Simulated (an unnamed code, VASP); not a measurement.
**Two plane-wave programs on Ca3SbP**

The input INCAR:

```
  ALGO = Normal
  EDIFF = 1E-6
  ENCUT = 520
  GGA = CA
  ISIF = 2
  ISMEAR = 0
  LASPH = True
  LCHARG = False
  LREAL = False
  LWAVE = False
  NBANDS = 28
  NELM = 100
  PREC = Accurate
  SIGMA = 0.05
```

File KPOINTS:

```
k-points
0
Gamma
  6 6 6
```

Contents of POSCAR:

```
Ca3SbP
1.0
    5.2952063624      0.0000000000      0.0000000000
    0.0000000000      5.2952063624      0.0000000000
    0.0000000000      0.0000000000      5.2952063624
Ca Sb P
3 1 1
Direct
   -0.0114827719      0.5000000000      0.5000000000
    0.4542997981      0.0000000000      0.5000000000
    0.4542997981      0.5000000000      0.0000000000
    0.0351054686      0.0000000000      0.0000000000
    0.4951220023      0.5000000000      0.5000000000
```

Input for the unnamed code:

```yaml
crystal:
  lattice:
    - [5.2952063624, 0.0, 0.0]
    - [0.0, 5.2952063624, 0.0]
    - [0.0, 0.0, 5.2952063624]
  atoms:
    - { symbol: Ca, position: [-0.0114827719, 0.5, 0.5] }
    - { symbol: Ca, position: [0.4542997981, 0.0, 0.5] }
    - { symbol: Ca, position: [0.4542997981, 0.5, 0.0] }
    - { symbol: Sb, position: [0.0351054686, 0.0, 0.0] }
    - { symbol: P, position: [0.4951220023, 0.5, 0.5] }
basis:
  ecutwfc: 420
kpoints:
  mp_grid: { grid: [6, 6, 6] }
hamiltonian:
  xc: lda
scf:
  occupations: { method: gaussian, width: 0.05 }
output:
  forces: true
  stress: true
  eigenvalues: true
```

Change from the starting cell: mode 1 frozen in at -0.240 Å, equal normal strain along x, y and z +0.0083.

Alike in both runs: task single point; functional LDA; k mesh 6 × 6 × 6; occupations gaussian, width 0.05 eV; no spin polarisation.

|  | VASP | unnamed code |
| --- | --- | --- |
| version | VASP 6.6.1 | unnamed code |
| potentials or method | VASP PAW LDA potentials, release 64 (Ca_sv, Sb, P) | scalar-relativistic, plane waves, PAW |
| plane-wave cutoff (eV) | 520 | 420 |
| valence electrons in the cell | 40 | 50 |

VASP gave:

- gap on the k mesh at the Fermi level (eV): 0.79
- least direct gap on the mesh (eV): 0.79
- pressure (GPa): -0.4
- traceless stress, the component that is largest in VASP (GPa): 0.82
- rms of the force components (eV/Å): 0.024

Question: Estimate the unnamed code's values.

Answer: gap on the k mesh at the Fermi level (eV): 0.80; least direct gap on the mesh (eV): 0.80; pressure (GPa): -0.6; traceless stress, the component that is largest in VASP (GPa): 0.82; rms of the force components (eV/Å): 0.024.

LDA's correlation is that of Perdew and Zunger in VASP and of Perdew and Wang (1992) in the unnamed code. Atom by atom the forces differ by 0.003 eV/Å (rms over components). VASP's potentials hold 40 valence electrons a cell and the unnamed code's 50, so a difference there can come from the potentials and not from the codes.

Neither program's run includes spin-orbit coupling.

Run times:

- unnamed code: 19 s of wall time on 1 thread of an Arm Neoverse V1, started by `dft run input.yaml --threads 1 --pin off --max-ram 2048MiB --backend cpu --events-out ev --progress --plain --runs-dir out`.

Each run was timed once on a host shared with other jobs, which can slow it. A run may also have computed things that aren't shown. The unnamed code was a development build.
